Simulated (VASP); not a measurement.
# Co (P6_3/mmc) in VASP: a series of runs

Co is run at these levels: PBE; tasks: single point.

Everything below comes from runs of VASP 6.6.1. Logs are shortened: lines on timing, memory, paths and dates and some standing lists are left out, and cuts for length are marked.

### 1 The cell of the first run

The structure is hexagonal, space group P6_3/mmc (No. 194). Conventional cell: a = 2.458 Å, b = 2.458 Å, c = 3.961 Å, α = 90.00°, β = 90.00°, γ = 120.00°. Within 3.2 Å of Co (site symmetry -6m2) lie 12 Co at 2.44 to 2.46 Å.

### 2 Single point, PBE

The input, INCAR:

```
PREC = Accurate
ENCUT = 600
EDIFF = 1E-6
ISMEAR = -1
SIGMA = 1.0
LREAL = F
LASPH = T
NELM = 120
ALGO = Normal
ISIF = 2
LWAVE = F
LCHARG = T
GGA = PE
LELF = T
LVHAR = T
NBANDS = 16
GGA_COMPAT = F
```

The input, KPOINTS:

```
Automatic mesh
0
Gamma
  15 15 8
```

The input, POSCAR:

```
Co
1.0
    2.4583936733      0.0000000000      0.0000000000
   -1.2291968366      2.1290313736      0.0000000000
    0.0000000000      0.0000000000      3.9606917934
Co
2
Direct
    0.3333333333      0.6666666667      0.2500000000
    0.6666666667      0.3333333333      0.7500000000
```

Potentials or basis: VASP PAW PBE potentials, release 64 (Co).

On the command line:

```console
$ cat potpaw_PBE.64/Co/POTCAR > POTCAR
$ mpirun -np 1 vasp_std > vasp.out
```

OUTCAR:

```text
PREC = Accurate
   ENCUT = 600
   EDIFF = 1E-6
   ISMEAR = -1
   LREAL = F
   LASPH = T
   NELM = 120
   ISIF = 2
   GGA = PE

 ion  position               nearest neighbor table
   1  0.333  0.667  0.250-   2 2.44   2 2.44   2 2.44   2 2.44   2 2.44   2 2.44
   2  0.667  0.333  0.750-   1 2.44   1 2.44   1 2.44   1 2.44   1 2.44   1 2.44

  LATTYP: Found a hexagonal cell.
 ALAT       =     2.4583936733
 C/A-ratio  =     1.6110893208

  Lattice vectors:

 A1 = (   2.4583936733,   0.0000000000,   0.0000000000)
 A2 = (  -1.2291968366,   2.1290313736,   0.0000000000)
 A3 = (   0.0000000000,   0.0000000000,   3.9606917934)

Analysis of symmetry for initial positions (statically):
=====================================================================
 Subroutine PRICEL returns:
 Original cell was already a primitive cell.

 Routine SETGRP: Setting up the symmetry group for a
 hexagonal supercell.

 Subroutine GETGRP returns: Found 24 space group operations
 (whereof 12 operations were pure point group operations)
 out of a pool of 24 trial point group operations.

The static configuration has the point symmetry D_3d.
 The point group associated with its full space group is D_6h.

Analysis of symmetry for dynamics (positions and initial velocities):
=====================================================================
 Subroutine PRICEL returns:
 Original cell was already a primitive cell.

 Routine SETGRP: Setting up the symmetry group for a
 hexagonal supercell.

 Subroutine GETGRP returns: Found 24 space group operations
 (whereof 12 operations were pure point group operations)
 out of a pool of 24 trial point group operations.

The dynamic configuration has the point symmetry D_3d.
 The point group associated with its full space group is D_6h.

 Subroutine INISYM returns: Found 24 space group operations
 (whereof 12 operations are pure point group operations),
 and found     1 'primitive' translations

----------------------------------------------------------------------------------------

                                     Primitive cell

  volume of cell :      20.7302

  direct lattice vectors                    reciprocal lattice vectors
     2.458393673  0.000000000  0.000000000     0.406769677  0.234848582  0.000000000
    -1.229196837  2.129031374  0.000000000     0.000000000  0.469697165  0.000000000
     0.000000000  0.000000000  3.960691793     0.000000000  0.000000000  0.252481145

  length of vectors
     2.458393673  2.458393673  3.960691793     0.469697165  0.469697165  0.252481145

  position of ions in fractional coordinates (direct lattice)
     0.333333333  0.666666667  0.250000000
     0.666666667  0.333333333  0.750000000

  ion indices of the primitive-cell ions
   primitive index   ion index
                 1           1
                 2           2

----------------------------------------------------------------------------------------

 KPOINTS: Automatic mesh

Automatic generation of k-mesh.
 Grid dimensions read from file:
 generate k-points for:   15   15    8

 Generating k-lattice:

  Cartesian coordinates                     Fractional coordinates (reciprocal lattice)
     0.027117978  0.015656572  0.000000000     0.066666667  0.000000000  0.000000000
     0.000000000  0.031313144  0.000000000     0.000000000  0.066666667  0.000000000
     0.000000000  0.000000000  0.031560143     0.000000000  0.000000000  0.125000000

  Length of vectors
     0.031313144  0.031313144  0.031560143

  Shift w.r.t. Gamma in fractional coordinates (k-lattice)
     0.000000000  0.000000000  0.000000000

 Subroutine IBZKPT returns following result:
 ===========================================

 Found    135 irreducible k-points:

 Following reciprocal coordinates:
            Coordinates               Weight
  0.000000  0.000000  0.000000      1.000000
  0.066667 -0.000000  0.000000      6.000000
  0.133333 -0.000000  0.000000      6.000000
  0.200000 -0.000000  0.000000      6.000000
  0.266667 -0.000000  0.000000      6.000000
  0.333333 -0.000000  0.000000      6.000000
[... 16 lines left out ...]
  0.333333  0.200000  0.000000     12.000000
  0.400000  0.200000  0.000000      6.000000
 [... further k-points ...]
   k-points           NKPTS =    135   k-points in BZ     NKDIM =    135   number of bands    NBANDS=     16
   number of dos      NEDOS =    301   number of ions     NIONS =      2
   total plane-waves  NPLWV =  12800
   dimension x,y,z NGX =    20 NGY =   20 NGZ =   32
   dimension x,y,z NGXF=    40 NGYF=   40 NGZF=   64
   ions per type =               2
   NGX,Y,Z   is equivalent  to a cutoff of  13.52, 13.52, 13.43 a.u.
   NGXF,Y,Z  is equivalent  to a cutoff of  27.05, 27.05, 26.86 a.u.
 SYSTEM =  unknown system
   PREC   = accura    normal or accurate (medium, high low for compatibility)
   ISTART =      0    job   : 0-new  1-cont  2-samecut
   ICHARG =      2    charge: 1-file 2-atom 10-const
   ISPIN  =      1    spin polarized calculation?
   LNONCOLLINEAR =      F non collinear calculations
   LSORBIT =      F    spin-orbit coupling
   LASPH  =      T    aspherical Exc in radial PAW
   ENCUT  =  600.0 eV  44.10 Ry    6.64 a.u.   4.91  4.91  7.91*2*pi/ulx,y,z
   NELM   =    120;   NELMIN=  2; NELMDL= -5     # of ELM steps
   EDIFF  = 0.1E-05   stopping-criterion for ELM
   LREAL  =      F    real-space projection
   EDIFFG = 0.1E-04   stopping-criterion for IOM
   NSW    =      0    number of steps for IOM
   IBRION =     -1    ionic relax: 0-MD 1-quasi-New 2-CG
   NFREE  =      0    steps in history (QN), initial steepest desc. (CG)
   ISIF   =      2    stress and relaxation
   ISYM   =      2    0-nonsym 1-usesym 2-fastsym
   POTIM  = 0.5000    time-step for ionic-motion
   TEBEG  =    0.0;   TEEND  =   0.0 temperature during run
   PSTRESS=    0.0 pullay stress
   NELECT =      18.0000    total number of electrons
   NUPDOWN=      -1.0000    fix difference up-down
   EMIN   =  10.00;   EMAX   =-10.00  energy-range for DOS
   EFERMI =   0.00;   METHOD = LEGACY
   ISMEAR =    -1;   SIGMA  =   1.00  broadening in eV -4-tet -1-fermi 0-gaus
   EFERMI_NEDOS =   21; number of points for ismear=-14 and -15
   IALGO  =     38    algorithm
   IMIX   =      4    mixing-type and parameters
     AMIX     =   0.40;   BMIX     =  1.00
     AMIX_MAG =   1.60;   BMIX_MAG =  1.00
  volume/ion in A,a.u.               =      10.37        69.95
  Fermi-wavevector in a.u.,A,eV,Ry     =   1.561819  2.951411 33.188418  2.439280
  Thomas-Fermi vector in A             =   2.664829
   LORBIT       =      0    0 simple, 1 ext, 2 COOP (PROOUT), +10 PAW based schemes
   GGA     = PE    functional components
   LHFCALC =     F    Hartree Fock is set to
   AEXX    =    0.0000 exact exchange contribution
   IVDW    =     0    specifies the selected vdW correction
   LEPSILON=     F    determine dielectric tensor
   LRPA    =     F    only Hartree local field effects (RPA)
 non-spin polarized calculation
  energy-cutoff  :      600.00
  volume of cell :       20.73
 maximum number of plane-waves:       708
 NGX is ok and might be reduce to    20
   NGX =  9   NGY =  9   NGZ = 15

 number of electron      18.0000001 magnetization

 Free energy of the ion-electron system (eV)
  ---------------------------------------------------
  ext. energy  EPLUGINS =         0.00000000
  ---------------------------------------------------
  free energy    TOTEN  =       -18.72201185 eV

  energy without entropy =      -10.55630784  energy(sigma->0) =      -14.63915985

 E-fermi :  11.4013     XC(G=0): -13.6899

 val. band max:       11.4003711587   @ k =   0.2000   0.0667   0.5000
 cond. band min:      11.4027320067   @ k =   0.0667  -0.0000   0.2500
 fundamental gap:      0.0023608480
 Fermi energy:        11.4013479628

 k-point     1 :       0.0000    0.0000    0.0000
  band No.  band energies     occupation
      1       1.7463      1.99987
      2       6.0907      1.99017
      3       9.1288      1.81316
      4       9.1288      1.81316
      5       9.1295      1.81303
      6       9.4993      1.74025
[... 8 lines left out ...]
     15      36.4223      0.00000
     16      36.4280      0.00000

 k-point     2 :       0.0667   -0.0000    0.0000
  band No.  band energies     occupation
      1       1.9080      1.99985
      2       6.1955      1.98909
      3       8.9183      1.84589
      4       9.2104      1.79887
      5       9.3103      1.78007
      6       9.4572      1.74962
[... 8 lines left out ...]
     15      34.2807      0.00000
     16      34.7252      0.00000

 k-point     3 :       0.1333   -0.0000    0.0000
  band No.  band energies     occupation
      1       2.3826      1.99976
      2       6.4795      1.98553
      3       8.6572      1.87917
      4       9.0488      1.82627
      5       9.3082      1.78046
      6       9.4467      1.75190
[... 8 lines left out ...]
     15      32.6852      0.00000
     16      33.3339      0.00000

 k-point     4 :       0.2000   -0.0000    0.0000
  band No.  band energies     occupation
      1       3.1359      1.99949
      2       6.8333      1.97946
      3       8.3432      1.91027
      4       8.3936      1.90584
      5       9.1663      1.80671
      6       9.5090      1.73805
[... 8 lines left out ...]
     15      30.8134      0.00000
     16      32.6289      0.00000
[... 324 lines left out ...]
 k-point    22 :       0.2667    0.2000    0.0000
  band No.  band energies     occupation
      1       6.3185      1.98767
      2       7.2044      1.97036
      3       7.3545      1.96565
      4       7.7159      1.95105
      5       8.7375      1.86972
      6       9.2837      1.78521
[... 8 lines left out ...]
     15      22.2440      0.00004
     16      28.1253      0.00000

 k-point    23 :       0.3333    0.2000    0.0000
  band No.  band energies     occupation
      1       6.8726      1.97864
      2       7.0864      1.97362
      3       7.1907      1.97076
      4       7.9155      1.94056
      5       8.7307      1.87055
      6       9.0915      1.81937
[... 8 lines left out ...]
     15      22.4272      0.00003
     16      26.1171      0.00000

 k-point    24 :       0.4000    0.2000    0.0000
  band No.  band energies     occupation
      1       7.0279      1.97510
      2       7.0472      1.97462
      3       7.1252      1.97259
      4       8.0436      1.93271
      5       8.7605      1.86689
      6       8.9910      1.83523
[... 8 lines left out ...]
     15      22.9079      0.00002
     16      24.9054      0.00000

 [... further k-points ...]
[... 5 lines left out ...]
  --------------------------------------------------------------------------------------
  -------------------------------------------------------------------------------------
  Total        3.9720812      3.9720812      4.4618076      0.0000000     -0.0000000      0.0000000
  in kB      306.9899496    306.9899496    344.8394034      0.0000000     -0.0000000      0.0000000
  external PRESSURE =     319.6064342 kB  Pullay stress =       0.0000000 kB

 VOLUME and BASIS-vectors are now :
 -----------------------------------------------------------------------------
  energy-cutoff  :      600.00
  volume of cell :       20.73
      direct lattice vectors                 reciprocal lattice vectors
     2.458393673  0.000000000  0.000000000     0.406769677  0.234848582  0.000000000
    -1.229196837  2.129031374  0.000000000     0.000000000  0.469697165  0.000000000
     0.000000000  0.000000000  3.960691793     0.000000000  0.000000000  0.252481145

 POSITION                                       TOTAL-FORCE (eV/Angst)
 -----------------------------------------------------------------------------------
     -0.00000      1.41935      0.99017         0.000000     -0.000000      0.000000
      1.22920      0.70968      2.97052        -0.000000      0.000000      0.000000
 -----------------------------------------------------------------------------------
    total drift:                               -0.000000     -0.000000     -0.000000

  FREE ENERGIE OF THE ION-ELECTRON SYSTEM (eV)
  ---------------------------------------------------
  free  energy   TOTEN  =       -18.7220118523 eV

  energy  without entropy=      -10.5563078437  energy(sigma->0) =      -14.63915985
```

Run time: 36 s. Hardware: 1 thread of AMD EPYC 9R45 (Zen 5), shared host; peak memory 0.13 GiB.

What came out:

```
Free energy            : -18.7220 eV
Pressure               : 32.0 GPa
Band gap on the k mesh : zero (band 9 reaches 11.42 eV, above the bottom of band 10 at 9.83 eV)
```

Levels at points of the mesh, in eV from the Fermi level:
```
           k point  band 7  band 8  band 9  band 10  band 11  band 12  band 13  band 14
(0.00, 0.00, 0.00)   -1.90   -1.51   -1.51    -0.56    -0.25    -0.25     6.87    21.69
(0.00, 0.00, 0.50)   -2.35   -2.35   -0.60    -0.60    -0.60    -0.60    15.39    15.39
```

Caveat: the run has no spin polarisation. Spin polarisation is off, so any magnetic state and its effect on volume and gap are missing.

### 3 Single point, PBE

The input, INCAR:

```
  ALGO = Normal
  EDIFF = 1E-6
  ENCUT = 600
  GGA = PE
  GGA_COMPAT = False
  ISIF = 2
  ISMEAR = 1
  LASPH = True
  LCHARG = False
  LREAL = False
  LWAVE = False
  NBANDS = 16
  NELM = 120
  PREC = Accurate
  SIGMA = 0.01
```

The input, KPOINTS:

```
k-points
0
Gamma
  15 15 8
```

POSCAR is that of step 2.

Potentials or basis: VASP PAW PBE potentials, release 64 (Co).

On the command line:

```console
$ cat potpaw_PBE.64/Co/POTCAR > POTCAR
$ mpirun -np 1 vasp_std > vasp.out
```

Wall time 31 s (1 thread of AMD EPYC 9R45 (Zen 5), shared host); peak memory 0.14 GiB.

It converged, with:

- Free energy: -13.6385 eV
- Pressure: -2.0 GPa
- Band gap on the k mesh: zero (band 9 reaches 11.21 eV, above the bottom of band 10 at 9.66 eV)

Stress tensor (GPa, compression positive):
```
-1.93  0.00  0.00
 0.00 -1.93  0.00
 0.00  0.00 -2.07
```

Levels at points of the mesh, in eV from the Fermi level:
| k point | band 6 | band 7 | band 8 | band 9 | band 10 | band 11 | band 12 | band 13 |
| --- | --- | --- | --- | --- | --- | --- | --- | --- |
| (0.00, 0.00, 0.00) | -1.52 | -1.52 | -1.16 | -1.16 | -0.04 | 0.09 | 0.09 | 7.30 |
| (0.00, 0.00, 0.50) | -1.96 | -1.96 | -1.96 | -0.25 | -0.25 | -0.25 | -0.25 | 15.87 |

Caveat: the run has no spin polarisation. Spin polarisation is off, so any magnetic state and its effect on volume and gap are missing.

(Part 1 of 2 ends here.)
